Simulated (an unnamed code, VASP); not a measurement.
## GaN: VASP beside the unnamed code

INCAR

```
SYSTEM = GaN
ALGO = Normal
EDIFF = 1E-6
ENCUT = 520
ISIF = 2
ISMEAR = 0
LASPH = .TRUE.
LCHARG = .FALSE.
LREAL = .FALSE.
LWAVE = .FALSE.
NBANDS = 46
NELM = 60
PREC = Accurate
SIGMA = 0.05
```

Contents of KPOINTS:

```
k-points
0
G
  10 10 3
  0 0 0
```

File POSCAR:

```
GaN
1.0
   -3.1799996605      0.0000000000      0.0000000000
   -1.5899998302     -2.7539604900      0.0000000000
   -2.7823407029     -1.6063851538     10.3320000000
Ga N
4 4
Direct
   -0.1952822917     -0.1952822917      0.9062500000
    0.0963677083      0.0963677083      0.4062500000
    0.5755260417      0.5755260417      0.1562500000
    0.2838760417      0.2838760417      0.6562500000
    0.2786489583      0.2786489583      0.0937500000
   -0.0130010417     -0.0130010417      0.5937500000
    0.4661572917      0.4661572917      0.3437500000
    0.1745072917      0.1745072917      0.8437500000
```

Input for the unnamed code:

```yaml
crystal:
  lattice:
    - [-3.1799996605, 0.0, 0.0]
    - [-1.5899998302, -2.75396049, 0.0]
    - [-2.7823407029, -1.6063851538, 10.332]
  atoms:
    - { symbol: Ga, position: [-0.1952822917, -0.1952822917, 0.90625] }
    - { symbol: Ga, position: [0.0963677083, 0.0963677083, 0.40625] }
    - { symbol: Ga, position: [0.5755260417, 0.5755260417, 0.15625] }
    - { symbol: Ga, position: [0.2838760417, 0.2838760417, 0.65625] }
    - { symbol: "N", position: [0.2786489583, 0.2786489583, 0.09375] }
    - { symbol: "N", position: [-0.0130010417, -0.0130010417, 0.59375] }
    - { symbol: "N", position: [0.4661572917, 0.4661572917, 0.34375] }
    - { symbol: "N", position: [0.1745072917, 0.1745072917, 0.84375] }
basis:
  ecutwfc: 420
kpoints:
  mp_grid: { grid: [10, 10, 3] }
hamiltonian:
  xc: lda
scf:
  occupations: { method: gaussian, width: 0.05 }
output:
  forces: true
  stress: true
  eigenvalues: true
```

Alike in both runs: task single point; functional LDA; k mesh 10 × 10 × 3; occupations gaussian, width 0.05 eV; no spin polarisation.

|  | VASP | unnamed code |
| --- | --- | --- |
| version | VASP 6.6.1 | unnamed code |
| potentials or method | VASP PAW LDA potentials, release 64 (Ga_d, N), cutoff 520 eV | scalar-relativistic, plane waves, PAW |
| valence electrons in the cell | 72 | 72 |

The unnamed code gave:

- gap on the k mesh at the Fermi level (eV): 1.32
- least direct gap on the mesh (eV): 1.32
- pressure (GPa): -5.8
- traceless stress, the component that is largest in VASP (GPa): 5.14
- rms of the force components (eV/Å): 0.266

Problem. Estimate VASP's values.

Solution. gap on the k mesh at the Fermi level (eV): 1.34; least direct gap on the mesh (eV): 1.34; pressure (GPa): -4.8; traceless stress, the component that is largest in VASP (GPa): 5.03; rms of the force components (eV/Å): 0.268.

LDA's correlation is that of Perdew and Zunger in VASP and of Perdew and Wang (1992) in the unnamed code. Atom by atom the forces differ by 0.010 eV/Å (rms over components).

How long it took:

- unnamed code: 18 s of wall time on 2 threads of an Arm Neoverse V1, started by `dft run input.yaml --threads 2 --pin off --max-ram 5120MiB --backend cpu --events-out ev --progress --plain --runs-dir out`.

Each run was timed once on a host shared with other jobs, which can slow it. A run may also have computed things that aren't shown. The unnamed code was a development build.
